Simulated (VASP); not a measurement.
# NbH2 (Fm-3m) in VASP: single point with LDA

Aim: the single point of NbH2 with LDA.

Program: VASP 6.6.1. These are calculated values, not measurements. Logs are shortened: lines on timing, memory, paths and dates and some standing lists are left out, and cuts for length are marked.

### 1 The cell of the first run

It takes space group Fm-3m (No. 225, cubic). Conventional cell: a = 4.563 Å, b = 4.563 Å, c = 4.563 Å, α = 90.00°, β = 90.00°, γ = 90.00°. Within 2.6 Å of Nb (site symmetry m-3m) lie 8 H at 1.98 Å. H (site symmetry -43m) has 4 Nb at 1.98 Å and 6 H at 2.28 Å within 2.6 Å.

### 2 Single point, LDA

INCAR

```
PREC = Accurate
ENCUT = 500
EDIFF = 1E-6
ISMEAR = -1
SIGMA = 0.1
LREAL = False
LASPH = True
NELM = 120
ALGO = Normal
ISIF = 2
LWAVE = False
LCHARG = True
LELF = True
LVHAR = True
NBANDS = 14
GGA_COMPAT = False
```

KPOINTS

```
regular mesh
0
Gamma
  10 10 10
```

POSCAR

```
NbH2
1.0
    0.0000000000      2.2815000000      2.2815000000
    2.2815000000      0.0000000000      2.2815000000
    2.2815000000      2.2815000000      0.0000000000
Nb H
1 2
Direct
    0.0000000000      0.0000000000      0.0000000000
    0.2500000000      0.2500000000      0.2500000000
    0.7500000000      0.7500000000      0.7500000000
```

Potentials or basis: VASP PAW LDA potentials, release 64 (Nb_sv, H).

Started as:

```bash
$ cat potpaw_LDA.64/Nb_sv/POTCAR potpaw_LDA.64/H/POTCAR > POTCAR
$ mpirun -np 1 vasp_std > vasp.out
```

OUTCAR:

```text
PREC = Accurate
   ENCUT = 500
   EDIFF = 1E-6
   ISMEAR = -1
   LREAL = False
   LASPH = True
   NELM = 120
   ISIF = 2

 ion  position               nearest neighbor table
   1  0.000  0.000  0.000-
   2  0.250  0.250  0.250-
   3  0.750  0.750  0.750-

  LATTYP: Found a face centered cubic cell.
 ALAT       =     4.5630000000

  Lattice vectors:

 A1 = (   0.0000000000,   2.2815000000,   2.2815000000)
 A2 = (   2.2815000000,   0.0000000000,   2.2815000000)
 A3 = (   2.2815000000,   2.2815000000,   0.0000000000)

Analysis of symmetry for initial positions (statically):
=====================================================================
 Subroutine PRICEL returns:
 Original cell was already a primitive cell.

 Routine SETGRP: Setting up the symmetry group for a
 face centered cubic supercell.

 Subroutine GETGRP returns: Found 48 space group operations
 (whereof 48 operations were pure point group operations)
 out of a pool of 48 trial point group operations.

The static configuration has the point symmetry O_h .

Analysis of symmetry for dynamics (positions and initial velocities):
=====================================================================
 Subroutine PRICEL returns:
 Original cell was already a primitive cell.

 Routine SETGRP: Setting up the symmetry group for a
 face centered cubic supercell.

 Subroutine GETGRP returns: Found 48 space group operations
 (whereof 48 operations were pure point group operations)
 out of a pool of 48 trial point group operations.

The dynamic configuration has the point symmetry O_h .

 Subroutine INISYM returns: Found 48 space group operations
 (whereof 48 operations are pure point group operations),
 and found     1 'primitive' translations

----------------------------------------------------------------------------------------

                                     Primitive cell

  volume of cell :      23.7515

  direct lattice vectors                    reciprocal lattice vectors
     0.000000000  2.281500000  2.281500000    -0.219154065  0.219154065  0.219154065
     2.281500000  0.000000000  2.281500000     0.219154065 -0.219154065  0.219154065
     2.281500000  2.281500000  0.000000000     0.219154065  0.219154065 -0.219154065

  length of vectors
     3.226528243  3.226528243  3.226528243     0.379585976  0.379585976  0.379585976

  position of ions in fractional coordinates (direct lattice)
     0.000000000  0.000000000  0.000000000
     0.250000000  0.250000000  0.250000000
     0.750000000  0.750000000  0.750000000

  ion indices of the primitive-cell ions
   primitive index   ion index
                 1           1
                 2           2
                 3           3

----------------------------------------------------------------------------------------

 KPOINTS: regular mesh

Automatic generation of k-mesh.
 Grid dimensions read from file:
 generate k-points for:   10   10   10

 Generating k-lattice:

  Cartesian coordinates                     Fractional coordinates (reciprocal lattice)
    -0.021915407  0.021915407  0.021915407     0.100000000  0.000000000  0.000000000
     0.021915407 -0.021915407  0.021915407     0.000000000  0.100000000  0.000000000
     0.021915407  0.021915407 -0.021915407     0.000000000  0.000000000  0.100000000

  Length of vectors
     0.037958598  0.037958598  0.037958598

  Shift w.r.t. Gamma in fractional coordinates (k-lattice)
     0.000000000  0.000000000  0.000000000

 Subroutine IBZKPT returns following result:
 ===========================================

 Found     47 irreducible k-points:

 Following reciprocal coordinates:
            Coordinates               Weight
  0.000000  0.000000  0.000000      1.000000
  0.100000  0.000000  0.000000      8.000000
  0.200000  0.000000  0.000000      8.000000
  0.300000  0.000000  0.000000      8.000000
  0.400000  0.000000  0.000000      8.000000
  0.500000  0.000000  0.000000      4.000000
[... 16 lines left out ...]
  0.300000  0.300000  0.000000      6.000000
  0.400000  0.300000  0.000000     24.000000
 [... further k-points ...]
   k-points           NKPTS =     47   k-points in BZ     NKDIM =     47   number of bands    NBANDS=     14
   number of dos      NEDOS =    301   number of ions     NIONS =      3
   total plane-waves  NPLWV =  13824
   dimension x,y,z NGX =    24 NGY =   24 NGZ =   24
   dimension x,y,z NGXF=    48 NGYF=   48 NGZF=   48
   ions per type =               1   2
   NGX,Y,Z   is equivalent  to a cutoff of  12.37, 12.37, 12.37 a.u.
   NGXF,Y,Z  is equivalent  to a cutoff of  24.73, 24.73, 24.73 a.u.
 SYSTEM =  unknown system
   PREC   = accura    normal or accurate (medium, high low for compatibility)
   ISTART =      0    job   : 0-new  1-cont  2-samecut
   ICHARG =      2    charge: 1-file 2-atom 10-const
   ISPIN  =      1    spin polarized calculation?
   LNONCOLLINEAR =      F non collinear calculations
   LSORBIT =      F    spin-orbit coupling
   LASPH  =      T    aspherical Exc in radial PAW
   ENCUT  =  500.0 eV  36.75 Ry    6.06 a.u.   5.88  5.88  5.88*2*pi/ulx,y,z
   NELM   =    120;   NELMIN=  2; NELMDL= -5     # of ELM steps
   EDIFF  = 0.1E-05   stopping-criterion for ELM
   LREAL  =      F    real-space projection
   EDIFFG = 0.1E-04   stopping-criterion for IOM
   NSW    =      0    number of steps for IOM
   IBRION =     -1    ionic relax: 0-MD 1-quasi-New 2-CG
   NFREE  =      0    steps in history (QN), initial steepest desc. (CG)
   ISIF   =      2    stress and relaxation
   ISYM   =      2    0-nonsym 1-usesym 2-fastsym
   POTIM  = 0.5000    time-step for ionic-motion
   TEBEG  =    0.0;   TEEND  =   0.0 temperature during run
   PSTRESS=    0.0 pullay stress
   NELECT =      15.0000    total number of electrons
   NUPDOWN=      -1.0000    fix difference up-down
   EMIN   =  10.00;   EMAX   =-10.00  energy-range for DOS
   EFERMI =   0.00;   METHOD = LEGACY
   ISMEAR =    -1;   SIGMA  =   0.10  broadening in eV -4-tet -1-fermi 0-gaus
   EFERMI_NEDOS =   21; number of points for ismear=-14 and -15
   IALGO  =     38    algorithm
   IMIX   =      4    mixing-type and parameters
     AMIX     =   0.40;   BMIX     =  1.00
     AMIX_MAG =   1.60;   BMIX_MAG =  1.00
  volume/ion in A,a.u.               =       7.92        53.43
  Fermi-wavevector in a.u.,A,eV,Ry     =   1.404564  2.654241 26.841563  1.972799
  Thomas-Fermi vector in A             =   2.527113
   LORBIT       =      0    0 simple, 1 ext, 2 COOP (PROOUT), +10 PAW based schemes
   GGA     = CA    functional components
   LHFCALC =     F    Hartree Fock is set to
   AEXX    =    0.0000 exact exchange contribution
   IVDW    =     0    specifies the selected vdW correction
   LEPSILON=     F    determine dielectric tensor
   LRPA    =     F    only Hartree local field effects (RPA)
 non-spin polarized calculation
  energy-cutoff  :      500.00
  volume of cell :       23.75
 maximum number of plane-waves:       620
   NGX = 11   NGY = 11   NGZ = 11

 number of electron      15.0000000 magnetization

 Free energy of the ion-electron system (eV)
  ---------------------------------------------------
  ext. energy  EPLUGINS =         0.00000000
  ---------------------------------------------------
  free energy    TOTEN  =       -19.27676039 eV

  energy without entropy =      -19.24717770  energy(sigma->0) =      -19.26196905

 E-fermi :   9.7399     XC(G=0): -12.2413

 val. band max:        9.7087312511   @ k =  -0.2000   0.2000   0.0000
 cond. band min:       9.8899693203   @ k =  -0.2000   0.2000   0.0000
 fundamental gap:      0.1812380692
 Fermi energy:         9.7399157105

 k-point     1 :       0.0000    0.0000    0.0000
  band No.  band energies     occupation
      1     -45.3159      2.00000
      2     -21.2504      2.00000
      3     -21.2504      2.00000
      4     -21.2504      2.00000
      5      -0.8429      2.00000
      6       8.4019      2.00000
      7       8.4019      2.00000
      8       8.4019      2.00000
      9       8.7770      1.99987
     10      11.0210      0.00001
     11      11.0210      0.00001
     12      22.1957      0.00000
     13      23.1212      0.00000
     14      23.1212      0.00000

 k-point     2 :       0.1000    0.0000    0.0000
  band No.  band energies     occupation
      1     -45.3077      2.00000
      2     -21.3200      2.00000
      3     -21.2588      2.00000
      4     -21.2588      2.00000
      5      -0.5714      2.00000
      6       6.6908      2.00000
      7       8.5363      1.99999
      8       8.5363      1.99999
      9      10.8213      0.00004
     10      10.9146      0.00002
     11      10.9146      0.00002
     12      20.3544      0.00000
     13      23.6567      0.00000
     14      23.6567      0.00000

 k-point     3 :       0.2000    0.0000    0.0000
  band No.  band energies     occupation
      1     -45.2860      2.00000
      2     -21.4987      2.00000
      3     -21.2808      2.00000
      4     -21.2808      2.00000
      5       0.1453      2.00000
      6       5.2909      2.00000
      7       8.7878      1.99985
      8       8.7878      1.99985
      9      10.8351      0.00004
     10      10.8351      0.00004
     11      13.0914      0.00000
     12      18.7260      0.00000
     13      23.8619      0.00000
     14      25.0951      0.00000
[... 324 lines left out ...]
 k-point    23 :       0.3000    0.3000    0.0000
  band No.  band energies     occupation
      1     -45.2403      2.00000
      2     -21.7074      2.00000
      3     -21.4027      2.00000
      4     -21.4027      2.00000
      5       2.0305      2.00000
      6       3.3473      2.00000
      7       7.8334      2.00000
      8      10.4048      0.00259
      9      10.4048      0.00259
     10      11.9697      0.00000
     11      16.8309      0.00000
     12      19.5774      0.00000
     13      20.6918      0.00000
     14      20.6918      0.00000

 k-point    24 :       0.4000    0.3000    0.0000
  band No.  band energies     occupation
      1     -45.2229      2.00000
      2     -21.7982      2.00000
      3     -21.4527      2.00000
      4     -21.4287      2.00000
      5       2.7836      2.00000
      6       3.0527      2.00000
      7       7.1239      2.00000
      8      10.7351      0.00010
      9      11.3269      0.00000
     10      12.3628      0.00000
     11      17.5701      0.00000
     12      18.8414      0.00000
     13      19.4982      0.00000
     14      19.5949      0.00000

 [... further k-points ...]
[... 5 lines left out ...]
  --------------------------------------------------------------------------------------
  -------------------------------------------------------------------------------------
  Total       -1.2393139     -1.2393139     -1.2393139     -0.0000000      0.0000000      0.0000000
  in kB      -83.5988826    -83.5988826    -83.5988826     -0.0000000      0.0000000      0.0000000
  external PRESSURE =     -83.5988826 kB  Pullay stress =       0.0000000 kB

 VOLUME and BASIS-vectors are now :
 -----------------------------------------------------------------------------
  energy-cutoff  :      500.00
  volume of cell :       23.75
      direct lattice vectors                 reciprocal lattice vectors
     0.000000000  2.281500000  2.281500000    -0.219154065  0.219154065  0.219154065
     2.281500000  0.000000000  2.281500000     0.219154065 -0.219154065  0.219154065
     2.281500000  2.281500000  0.000000000     0.219154065  0.219154065 -0.219154065

 POSITION                                       TOTAL-FORCE (eV/Angst)
 -----------------------------------------------------------------------------------
      0.00000      0.00000      0.00000         0.000000     -0.000000      0.000000
      1.14075      1.14075      1.14075        -0.000000     -0.000000     -0.000000
      3.42225      3.42225      3.42225         0.000000      0.000000      0.000000
 -----------------------------------------------------------------------------------
    total drift:                               -0.000000      0.000000      0.000000

  FREE ENERGIE OF THE ION-ELECTRON SYSTEM (eV)
  ---------------------------------------------------
  free  energy   TOTEN  =       -19.2767603889 eV

  energy  without entropy=      -19.2471777024  energy(sigma->0) =      -19.26196905
```

Wall time 11 s (1 thread of Intel Xeon 8481C, shared host); peak memory 0.13 GiB.

What came out:

```yaml
Free_energy: -19.2768 eV
Pressure: -8.4 GPa
Band_gap_on_the_k_mesh: zero (an odd number of electrons rules out a gap without spin polarisation)
```

Caveat: the cell stands under tension; an odd number of electrons without spin polarisation forces a metal; a magnetic or distorted state may lie lower.

The gap in the log of VASP goes by the Fermi energy; the results here count the filled bands.